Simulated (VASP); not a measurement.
# SnSe2 in VASP: single point with LDA

Aim: the single point of SnSe2 with LDA.

All numbers are computed with VASP 6.6.1; they aren't measurements. Logs are shortened: lines on timing, memory, paths and dates and some standing lists are left out, and cuts for length are marked.

## (1) The cell of the first run

The cell holds a sheet with vacuum, 3 atoms: a = 3.769 Å, b = 3.769 Å, c = 30.160 Å, α = 90.00°, β = 90.00°, γ = 120.00°.

## (2) Single point, LDA

File INCAR:

```
PREC     = Accurate       # precision mode
ENCUT    = 400            # plane-wave cutoff, eV
EDIFF    = 1E-6           # SCF threshold, eV
ISMEAR   = 0              # smearing method
SIGMA    = 0.03           # smearing width, eV
LREAL    = F              # projectors in reciprocal space
LASPH    = T              # aspherical terms in the spheres
NELM     = 120            # most SCF steps
ALGO     = Normal         # electronic algorithm
ISIF     = 2              # what is computed and relaxed
LWAVE    = F              # write WAVECAR
LCHARG   = T              # write CHGCAR
LDIPOL   = T            
IDIPOL   = 3            
DIPOL    = 0.5 0.5 0.285
LELF     = T              # ELF
LVHAR    = T            
LVACPOTAV= T            
NBANDS   = 20             # bands
GGA_COMPAT= F            
NELMDL   = -8
```

File KPOINTS:

```
regular mesh
0
Gamma
  12 12 1
```

File POSCAR:

```
SnSe2
1.0
    3.7689985156      0.0000000000      0.0000000000
   -1.8844992578      3.2640484613      0.0000000000
    0.0000000000      0.0000000000     30.1599999976
Se Sn
2 1
Direct
    0.3333333333      0.6666666667      0.2324904483
    0.6666666667      0.3333333333      0.3371381990
    0.0000000000      0.0000000000      0.2848143236
```

Potentials or basis: VASP PAW LDA potentials, release 64 (Se, Sn_d).

Run with:

```
$ cat potpaw_LDA.64/Se/POTCAR potpaw_LDA.64/Sn_d/POTCAR > POTCAR
$ mpirun -np 1 vasp_std > vasp.out
```

OUTCAR:

```text
PREC = Accurate
   ENCUT = 400
   EDIFF = 1E-6
   ISMEAR = 0
   LREAL = F
   LASPH = T
   NELM = 120
   ISIF = 2
   NELMDL = -8

 ion  position               nearest neighbor table
   1  0.333  0.667  0.232-   3 2.69   3 2.69   3 2.69
   2  0.667  0.333  0.337-   3 2.69   3 2.69   3 2.69
   3  0.000  0.000  0.285-   1 2.69   1 2.69   1 2.69   2 2.69   2 2.69   2 2.69

  LATTYP: Found a hexagonal cell.
 ALAT       =     3.7689985156
 C/A-ratio  =     8.0021257299

  Lattice vectors:

 A1 = (   3.7689985156,   0.0000000000,   0.0000000000)
 A2 = (  -1.8844992578,   3.2640484613,   0.0000000000)
 A3 = (   0.0000000000,   0.0000000000,  30.1599999976)

Analysis of symmetry for initial positions (statically):
=====================================================================
 Subroutine PRICEL returns:
 Original cell was already a primitive cell.

 Routine SETGRP: Setting up the symmetry group for a
 hexagonal supercell.

 Subroutine GETGRP returns: Found 12 space group operations
 (whereof  6 operations were pure point group operations)
 out of a pool of 24 trial point group operations.

The static configuration has the point symmetry C_3v.
 The point group associated with its full space group is D_3d.

Analysis of symmetry for dynamics (positions and initial velocities):
=====================================================================
 Subroutine PRICEL returns:
 Original cell was already a primitive cell.

 Routine SETGRP: Setting up the symmetry group for a
 hexagonal supercell.

 Subroutine GETGRP returns: Found 12 space group operations
 (whereof  6 operations were pure point group operations)
 out of a pool of 24 trial point group operations.

The dynamic configuration has the point symmetry C_3v.
 The point group associated with its full space group is D_3d.

 Subroutine INISYM returns: Found 12 space group operations
 (whereof  6 operations are pure point group operations),
 and found     1 'primitive' translations

----------------------------------------------------------------------------------------

                                     Primitive cell

  volume of cell :     371.0342

  direct lattice vectors                    reciprocal lattice vectors
     3.768998516  0.000000000  0.000000000     0.265322471  0.153184000  0.000000000
    -1.884499258  3.264048461  0.000000000     0.000000000  0.306368000  0.000000000
     0.000000000  0.000000000 30.159999998     0.000000000  0.000000000  0.033156499

  length of vectors
     3.768998516  3.768998516 30.159999998     0.306368000  0.306368000  0.033156499

  position of ions in fractional coordinates (direct lattice)
     0.333333333  0.666666667  0.232490448
     0.666666667  0.333333333  0.337138199
     0.000000000  0.000000000  0.284814324

  ion indices of the primitive-cell ions
   primitive index   ion index
                 1           1
                 2           2
                 3           3

----------------------------------------------------------------------------------------

 KPOINTS: regular mesh

Automatic generation of k-mesh.
 Grid dimensions read from file:
 generate k-points for:   12   12    1

 Generating k-lattice:

  Cartesian coordinates                     Fractional coordinates (reciprocal lattice)
     0.022110206  0.012765333  0.000000000     0.083333333  0.000000000  0.000000000
     0.000000000  0.025530667  0.000000000     0.000000000  0.083333333  0.000000000
     0.000000000  0.000000000  0.033156499     0.000000000  0.000000000  1.000000000

  Length of vectors
     0.025530667  0.025530667  0.033156499

  Shift w.r.t. Gamma in fractional coordinates (k-lattice)
     0.000000000  0.000000000  0.000000000

 Subroutine IBZKPT returns following result:
 ===========================================

 Found     19 irreducible k-points:

 Following reciprocal coordinates:
            Coordinates               Weight
  0.000000  0.000000  0.000000      1.000000
  0.083333  0.000000  0.000000      6.000000
  0.166667  0.000000  0.000000      6.000000
  0.250000  0.000000  0.000000      6.000000
  0.333333  0.000000  0.000000      6.000000
  0.416667  0.000000  0.000000      6.000000
[... 11 lines left out ...]
  0.333333  0.250000  0.000000     12.000000
  0.333333  0.333333  0.000000      2.000000
   k-points           NKPTS =     19   k-points in BZ     NKDIM =     19   number of bands    NBANDS=     20
   number of dos      NEDOS =    301   number of ions     NIONS =      3
   total plane-waves  NPLWV = 156800
   dimension x,y,z NGX =    28 NGY =   28 NGZ =  200
   dimension x,y,z NGXF=    56 NGYF=   56 NGZF=  400
   ions per type =               2   1
   NGX,Y,Z   is equivalent  to a cutoff of  12.35, 12.35, 11.02 a.u.
   NGXF,Y,Z  is equivalent  to a cutoff of  24.70, 24.70, 22.05 a.u.
 SYSTEM =  unknown system
   PREC   = accura    normal or accurate (medium, high low for compatibility)
   ISTART =      0    job   : 0-new  1-cont  2-samecut
   ICHARG =      2    charge: 1-file 2-atom 10-const
   ISPIN  =      1    spin polarized calculation?
   LNONCOLLINEAR =      F non collinear calculations
   LSORBIT =      F    spin-orbit coupling
   LASPH  =      T    aspherical Exc in radial PAW
   ENCUT  =  400.0 eV  29.40 Ry    5.42 a.u.   6.15  6.15 49.18*2*pi/ulx,y,z
   NELM   =    120;   NELMIN=  2; NELMDL= -8     # of ELM steps
   EDIFF  = 0.1E-05   stopping-criterion for ELM
   LREAL  =      F    real-space projection
   EDIFFG = 0.1E-04   stopping-criterion for IOM
   NSW    =      0    number of steps for IOM
   IBRION =     -1    ionic relax: 0-MD 1-quasi-New 2-CG
   NFREE  =      0    steps in history (QN), initial steepest desc. (CG)
   ISIF   =      2    stress and relaxation
   ISYM   =      2    0-nonsym 1-usesym 2-fastsym
   POTIM  = 0.5000    time-step for ionic-motion
   TEBEG  =    0.0;   TEEND  =   0.0 temperature during run
   PSTRESS=    0.0 pullay stress
   NELECT =      26.0000    total number of electrons
   NUPDOWN=      -1.0000    fix difference up-down
   EMIN   =  10.00;   EMAX   =-10.00  energy-range for DOS
   EFERMI =   0.00;   METHOD = LEGACY
   ISMEAR =     0;   SIGMA  =   0.03  broadening in eV -4-tet -1-fermi 0-gaus
   EFERMI_NEDOS =   21; number of points for ismear=-14 and -15
   IALGO  =     38    algorithm
   IMIX   =      4    mixing-type and parameters
     AMIX     =   0.40;   BMIX     =  1.00
     AMIX_MAG =   1.60;   BMIX_MAG =  1.00
  volume/ion in A,a.u.               =     123.68       834.62
  Fermi-wavevector in a.u.,A,eV,Ry     =   0.674934  1.275440  6.197942  0.455536
  Thomas-Fermi vector in A             =   1.751800
   LORBIT       =      0    0 simple, 1 ext, 2 COOP (PROOUT), +10 PAW based schemes
   GGA     = CA    functional components
   LHFCALC =     F    Hartree Fock is set to
   AEXX    =    0.0000 exact exchange contribution
   IVDW    =     0    specifies the selected vdW correction
   LEPSILON=     F    determine dielectric tensor
   LRPA    =     F    only Hartree local field effects (RPA)
 non-spin polarized calculation
 Gauss-broadening in eV      SIGMA  =   0.03
  energy-cutoff  :      400.00
  volume of cell :      371.03
 maximum number of plane-waves:      6816
 NGX is ok and might be reduce to    28

 dipolmoment           0.000000      0.000000     -0.000002 electrons x Angstroem

 number of electron      25.9999993 magnetization

 dipolmoment           0.000000      0.000000      0.000006 electrons x Angstroem

 Free energy of the ion-electron system (eV)
  ---------------------------------------------------
  ext. energy  EPLUGINS =         0.00000000
  ---------------------------------------------------
  free energy    TOTEN  =       -13.62922802 eV

  energy without entropy =      -13.62922802  energy(sigma->0) =      -13.62922802

 E-fermi :  -3.8684     XC(G=0):  -2.3754

 val. band max:       -4.0173864973   @ k =   0.0833   0.0000   0.0000
 cond. band min:      -3.3119828278   @ k =   0.5000   0.0000   0.0000
 fundamental gap:      0.7054036695
 Fermi energy:        -3.8684169379

 k-point     1 :       0.0000    0.0000    0.0000
  band No.  band energies     occupation
      1     -25.1481      2.00000
      2     -25.1481      2.00000
      3     -25.0989      2.00000
      4     -25.0870      2.00000
      5     -25.0869      2.00000
      6     -17.8723      2.00000
[... 12 lines left out ...]
     19       1.7247      0.00000
     20       2.1873      0.00000

 k-point     2 :       0.0833    0.0000    0.0000
  band No.  band energies     occupation
      1     -25.1513      2.00000
      2     -25.1449      2.00000
      3     -25.0967      2.00000
      4     -25.0891      2.00000
      5     -25.0867      2.00000
      6     -17.8008      2.00000
[... 12 lines left out ...]
     19       1.8925      0.00000
     20       2.2970      0.00000

 k-point     3 :       0.1667    0.0000    0.0000
  band No.  band energies     occupation
      1     -25.1612      2.00000
      2     -25.1371      2.00000
      3     -25.0961      2.00000
      4     -25.0888      2.00000
      5     -25.0855      2.00000
      6     -17.5909      2.00000
[... 12 lines left out ...]
     19       2.3167      0.00000
     20       2.6123      0.00000

 k-point     4 :       0.2500    0.0000    0.0000
  band No.  band energies     occupation
      1     -25.1762      2.00000
      2     -25.1286      2.00000
      3     -25.1030      2.00000
      4     -25.0817      2.00000
      5     -25.0791      2.00000
      6     -17.2591      2.00000
[... 314 lines left out ...]
 k-point    18 :       0.3333    0.2500    0.0000
  band No.  band energies     occupation
      1     -25.1808      2.00000
      2     -25.1488      2.00000
      3     -25.0976      2.00000
      4     -25.0805      2.00000
      5     -25.0610      2.00000
      6     -15.9905      2.00000
[... 12 lines left out ...]
     19       4.4418      0.00000
     20       4.5765      0.00000

 k-point    19 :       0.3333    0.3333    0.0000
  band No.  band energies     occupation
      1     -25.1653      2.00000
      2     -25.1653      2.00000
      3     -25.0881      2.00000
      4     -25.0881      2.00000
      5     -25.0622      2.00000
      6     -15.7843      2.00000
[... 12 lines left out ...]
     19       4.6919      0.00000
     20       4.6952      0.00000

------------------------ aborting loop because EDIFF is reached ----------------------------------------

  FORCE on cell =-STRESS in cart. coord.  units (eV):
  Direction    XX          YY          ZZ          XY          YZ          ZX
  --------------------------------------------------------------------------------------
  -------------------------------------------------------------------------------------
  Total        0.0779771      0.0779771      0.0840207      0.0000000      0.0000000      0.0000000
  in kB        0.3367160      0.3367160      0.3628130      0.0000000      0.0000000      0.0000000
  external PRESSURE =       0.3454150 kB  Pullay stress =       0.0000000 kB

 VOLUME and BASIS-vectors are now :
 -----------------------------------------------------------------------------
  energy-cutoff  :      400.00
  volume of cell :      371.03
      direct lattice vectors                 reciprocal lattice vectors
     3.768998516  0.000000000  0.000000000     0.265322471  0.153184000  0.000000000
    -1.884499258  3.264048461  0.000000000     0.000000000  0.306368000  0.000000000
     0.000000000  0.000000000 30.159999998     0.000000000  0.000000000  0.033156499

 POSITION                                       TOTAL-FORCE (eV/Angst)
 -----------------------------------------------------------------------------------
     -0.00000      2.17603      7.01191        -0.000000      0.000000     -0.035133
      1.88450      1.08802     10.16809         0.000000      0.000000      0.035133
      0.00000      0.00000      8.59000         0.000000      0.000000     -0.000000
 -----------------------------------------------------------------------------------
    total drift:                               -0.000000      0.000000      0.000176

  FREE ENERGIE OF THE ION-ELECTRON SYSTEM (eV)
  ---------------------------------------------------
  free  energy   TOTEN  =       -13.6292280182 eV

  energy  without entropy=      -13.6292280182  energy(sigma->0) =      -13.62922802

 vacuum level on the upper side and lower side of the slab         2.123         2.123
```

Wall time 3.5 min (1 thread of Intel Xeon 8481C, shared host); peak memory 0.34 GiB.

Results:

```
Free energy            : -13.6292 eV
Largest force          : 0.035 eV/Å
Band gap on the k mesh : 0.71 eV (least direct gap 1.08 eV)
```

Forces on the atoms (eV/Å):
```
Se   0.000  0.000 -0.035
Se   0.000  0.000  0.035
Sn   0.000  0.000  0.000
```

Caveat: semilocal functionals underestimate gaps, and a narrow one can read as zero; spin-orbit coupling is left out, which moves the levels of the heavy elements.
